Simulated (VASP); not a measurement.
# Cs2SnI6 (Fm-3m) in VASP: further runs, part 2 of 2

VASP 6.6.1.

### Step 3. Relaxation of cell and atoms, PBE+D3(BJ)

This run uses another cell than the first one, of 48.45 Å³/atom.

The input, INCAR:

```
PREC = Accurate
ENCUT = 500
EDIFF = 1E-7
ISMEAR = 0
SIGMA = 0.01
LREAL = F
LASPH = T
NELM = 120
ALGO = Normal
ISIF = 3
LWAVE = F
LCHARG = F
GGA = PE
IVDW = 12
IBRION = 2
NSW = 70
EDIFFG = -0.005
GGA_COMPAT = F
NELMIN = 4
```

The input, KPOINTS:

```
regular mesh
0
Gamma
  6 6 6
```

The input, POSCAR:

```
Cs2SnI6
1.0
    0.0000000000      6.0185605848      6.0185605848
    6.0185605848      0.0000000000      6.0185605848
    6.0185605848      6.0185605848      0.0000000000
Cs Sn I
2 1 6
Direct
    0.2500000000      0.2500000000      0.2500000000
    0.7500000000      0.7500000000      0.7500000000
    0.0000000000      0.0000000000      0.0000000000
    0.7581581463      0.2418418537      0.2418418537
    0.2418418537      0.7581581463      0.2418418537
    0.2418418537      0.7581581463      0.7581581463
    0.7581581463      0.2418418537      0.7581581463
    0.2418418537      0.2418418537      0.7581581463
    0.7581581463      0.7581581463      0.2418418537
```

Potentials or basis: VASP PAW PBE potentials, release 64 (Cs_sv, Sn_d, I).

Run with:

```
> cat potpaw_PBE.64/Cs_sv/POTCAR potpaw_PBE.64/Sn_d/POTCAR potpaw_PBE.64/I/POTCAR > POTCAR
> mpirun -np 1 vasp_std > vasp.out
```

OUTCAR:

```text
PREC = Accurate
   ENCUT = 500
   EDIFF = 1E-7
   ISMEAR = 0
   LREAL = F
   LASPH = T
   NELM = 120
   ISIF = 3
   GGA = PE
   IVDW = 12
   IBRION = 2
   NSW = 70
   EDIFFG = -0.005
   NELMIN = 4
 IVDW          = 12

 ion  position               nearest neighbor table
   1  0.250  0.250  0.250-
   2  0.750  0.750  0.750-
   3  0.000  0.000  0.000-   4 2.91   5 2.91   6 2.91   7 2.91   8 2.91   9 2.91
   4  0.758  0.242  0.242-   3 2.91
   5  0.242  0.758  0.242-   3 2.91
   6  0.242  0.758  0.758-   3 2.91
   7  0.758  0.242  0.758-   3 2.91
   8  0.242  0.242  0.758-   3 2.91
   9  0.758  0.758  0.242-   3 2.91

  LATTYP: Found a face centered cubic cell.
 ALAT       =    12.0371211696

  Lattice vectors:

 A1 = (   0.0000000000,   6.0185605848,   6.0185605848)
 A2 = (   6.0185605848,   0.0000000000,   6.0185605848)
 A3 = (   6.0185605848,   6.0185605848,   0.0000000000)

Analysis of symmetry for initial positions (statically):
=====================================================================
 Subroutine PRICEL returns:
 Original cell was already a primitive cell.

 Routine SETGRP: Setting up the symmetry group for a
 face centered cubic supercell.
[... 160 lines left out ...]
 maximum number of plane-waves:     11113
 NGX is ok and might be reduce to    64

--------------------------------------- Ionic step        1  -------------------------------------------

 number of electron      74.0000011 magnetization

 Free energy of the ion-electron system (eV)
  ---------------------------------------------------
  ext. energy  EPLUGINS =         0.00000000
  ---------------------------------------------------
  free energy    TOTEN  =       -22.98285167 eV

  energy without entropy =      -22.98285167  energy(sigma->0) =      -22.98285167

------------------------ aborting loop because EDIFF is reached ----------------------------------------

 Edisp (eV)   -2.25708

 E8    (eV) :    -1.1038
[... 126 lines left out ...]
  FREE ENERGIE OF THE ION-ELECTRON SYSTEM (eV)
  ---------------------------------------------------
  free  energy   TOTEN  =       -25.2956754430 eV

  energy  without entropy=      -25.2956754430  energy(sigma->0) =      -25.29567544

[... ionic steps 4 to 7 ...]

--------------------------------------- Ionic step        8  -------------------------------------------

 number of electron      73.9999994 magnetization

------------------------ aborting loop because EDIFF is reached ----------------------------------------
[... 89 lines left out ...]
--------------------------------------- Ionic step       10  -------------------------------------------

 number of electron      73.9999993 magnetization

 Free energy of the ion-electron system (eV)
  ---------------------------------------------------
  ext. energy  EPLUGINS =         0.00000000
  ---------------------------------------------------
  free energy    TOTEN  =       -22.86660412 eV

  energy without entropy =      -22.86650719  energy(sigma->0) =      -22.86655566

 E-fermi :   1.9066     XC(G=0):  -7.9476

 val. band max:        1.9018489681   @ k =   0.0000   0.0000   0.0000
 cond. band min:       2.2142871714   @ k =   0.1667   0.0000   0.0000
 fundamental gap:      0.3124382033
 Fermi energy:         1.9065620543

 k-point     1 :       0.0000    0.0000    0.0000
  band No.  band energies     occupation
      1     -19.5278      2.00000
      2     -19.5278      2.00000
      3     -19.4817      2.00000
      4     -19.4817      2.00000
      5     -19.4817      2.00000
      6     -18.5200      2.00000
[... 781 lines left out ...]
  FREE ENERGIE OF THE ION-ELECTRON SYSTEM (eV)
  ---------------------------------------------------
  free  energy   TOTEN  =       -25.3606789301 eV

  energy  without entropy=      -25.3605820028  energy(sigma->0) =      -25.36063047

 reached required accuracy - stopping structural energy minimisation
```

OSZICAR:

```text
N       E                     dE             d eps       ncg     rms          rms(c)
DAV:   1     0.578381132119E+03    0.57838E+03   -0.28370E+04  1416   0.138E+03
DAV:   2     0.452551936057E+02   -0.53313E+03   -0.52183E+03  1800   0.273E+02
DAV:   3    -0.210018374533E+02   -0.66257E+02   -0.66050E+02  1608   0.113E+02
DAV:   4    -0.234416943719E+02   -0.24399E+01   -0.24360E+01  1800   0.271E+01
[... 113 lines left out ...]
DAV:   3    -0.228667516890E+02    0.32801E-02   -0.82828E-03  1816   0.488E-01    0.117E-01
DAV:   4    -0.228666319036E+02    0.11979E-03   -0.31489E-04  1844   0.877E-02    0.921E-02
DAV:   5    -0.228666022132E+02    0.29690E-04   -0.10228E-04  2052   0.565E-02    0.234E-02
DAV:   6    -0.228666040506E+02   -0.18374E-05   -0.83894E-06  1688   0.183E-02    0.318E-03
DAV:   7    -0.228666041220E+02   -0.71404E-07   -0.32348E-07  1612   0.278E-03
  10 F= -.25360679E+02 E0= -.25360630E+02  d E =-.101008E-02
```

CONTCAR:

```text
Cs2SnI6
   1.00000000000000
     0.0000000000000000    5.8214474855331986    5.8214474855331986
     5.8214474855331986   -0.0000000000000000    5.8214474855331986
     5.8214474855331986    5.8214474855331986   -0.0000000000000000
  Cs              Sn              I
     2     1     6
Direct
     0.2500000000000000    0.2500000000000000    0.2500000000000000
     0.7500000000000000    0.7500000000000000    0.7500000000000000
     1.0000000000000000    0.0000000000000000    0.0000000000000000
     0.7513988516728265    0.2486011483271736    0.2486011483271736
     0.2486011483271736    0.7513988516728265    0.2486011483271736
     0.2486011483271736    0.7513988516728265    0.7513988516728265
     0.7513988516728265    0.2486011483271736    0.7513988516728265
     0.2486011483271736    0.2486011483271736    0.7513988516728265
     0.7513988516728265    0.7513988516728265    0.2486011483271736

  0.00000000E+00  0.00000000E+00  0.00000000E+00
  0.00000000E+00  0.00000000E+00  0.00000000E+00
  0.00000000E+00  0.00000000E+00  0.00000000E+00
  0.00000000E+00  0.00000000E+00  0.00000000E+00
  0.00000000E+00  0.00000000E+00  0.00000000E+00
  0.00000000E+00  0.00000000E+00  0.00000000E+00
  0.00000000E+00  0.00000000E+00  0.00000000E+00
  0.00000000E+00  0.00000000E+00  0.00000000E+00
  0.00000000E+00  0.00000000E+00  0.00000000E+00
```

Wall time 29 min (1 thread of Intel Xeon 6975P-C (Granite Rapids), shared host); peak memory 0.79 GiB.

Results:

```yaml
Free_energy: -25.3607 eV
Relaxed_volume: 43.84 Å³/atom
Relaxed_cell: a = 8.233 Å, b = 8.233 Å, c = 8.233 Å, α = 60.00°, β = 60.00°, γ = 60.00°
Space_group_after_relaxing_to_0.1_Å: Fm-3m (No. 225)
Energy_gained_by_relaxing: 13.4 meV/atom
Ionic_steps: 10
Pressure_after_relaxing: 0.0 GPa
Band_gap_on_the_k_mesh: zero (filled and empty bands touch)
Dispersion_energy_per_atom: -0.277 eV
```

Step by step:
```tsv
step	energy change (eV)	largest force (eV/Å)	pressure (GPa)	volume (Å³)
1	0.0000	0.0010	-0.82	436.02
2	-0.0521	0.1954	-0.23	420.50
3	-0.0557	0.2651	-0.01	415.56
4	-0.0758	0.2240	-0.01	411.54
5	-0.1141	0.0993	0.05	399.63
6	-0.0743	0.1638	0.39	376.52
7	-0.1195	0.0535	0.11	394.04
8	-0.1197	0.0358	0.13	392.42
9	-0.1196	0.0379	-0.13	396.91
10	-0.1207	0.0001	0.00	394.57
```

Final structure:
```
CELL_PARAMETERS angstrom
0.00000 5.82145 5.82145
5.82145 0.00000 5.82145
5.82145 5.82145 0.00000
ATOMIC_POSITIONS crystal
Cs 0.25000 0.25000 0.25000
Cs 0.75000 0.75000 0.75000
Sn 0.00000 0.00000 0.00000
I 0.75140 0.24860 0.24860
I 0.24860 0.75140 0.24860
I 0.24860 0.75140 0.75140
I 0.75140 0.24860 0.75140
I 0.24860 0.24860 0.75140
I 0.75140 0.75140 0.24860
```

Caveat: semilocal functionals underestimate gaps, and a narrow one can read as zero; spin-orbit coupling is left out, which moves the levels of the heavy elements.

The gap in the log of VASP goes by the Fermi energy; the results here count the filled bands.